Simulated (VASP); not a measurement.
A run of VASP 6.6.1 is set up as follows.

POSCAR

```
Ni
1.0
    3.7749555044      0.0000000000      0.0000000000
   -1.8874777522      3.2692073650      0.0000000000
    0.0000000000      0.0000000000      2.2681094610
Ni
3
Direct
    1.0000000000      0.0000000000      0.0000000000
    0.3333333333      0.6666666667      0.5000000000
    0.6666666667      0.3333333333      0.5000000000
```

Contents of INCAR.step1:

```
  PREC = Accurate
  ENCUT = 520
  ISMEAR = -1
  SIGMA = 0.1
  LREAL = F
  LASPH = T
  NELM = 100
  NBANDS = 22
  GGA = PE
  ALGO = Normal
  EDIFF = 1E-4
  LWAVE = T
  LCHARG = F
```

File INCAR.step2:

```
  PREC = Accurate
  ENCUT = 520
  EDIFF = 1E-6
  ISMEAR = -1
  SIGMA = 0.1
  LREAL = F
  LASPH = T
  NELM = 100
  ALGO = Normal
  ISIF = 2
  LWAVE = F
  LCHARG = F
  METAGGA = R2SCAN
  LMIXTAU = T
  NBANDS = 22
  ISTART = 1
```

Contents of KPOINTS:

```
regular mesh
0
Gamma
  10 10 15
```

Potentials or basis: VASP PAW PBE potentials, release 64 (Ni).

Command:

```sh
$ cat potpaw_PBE.64/Ni/POTCAR > POTCAR
$ cp INCAR.step1 INCAR
$ mpirun -np 1 vasp_std > vasp.out
$ cp INCAR.step2 INCAR
$ mpirun -np 1 vasp_std > vasp.out
```

Question: Predict the band gap on the k mesh.

Answer: Zero (bands 15 and 16 overlap by 0.85 eV).

Question: Predict the pressure.

Answer: 38.4 GPa.

Stress tensor (GPa, compression positive):
```
38.94  0.00  0.00
 0.00 38.94  0.00
 0.00  0.00 37.34
```

Caveat: the cell stands under pressure; the PAW data sets were made with another functional, which shifts forces and pressure a little; the run has no spin polarisation. Spin polarisation is off, so any magnetic state and its effect on volume and gap are missing.

Cost: the r2SCAN single point behind this (3 atoms in its input) took 4 min of wall time on one MPI rank of Intel Xeon Platinum 8259CL (Skylake/Cascade Lake). The host was shared, so the time is rough.
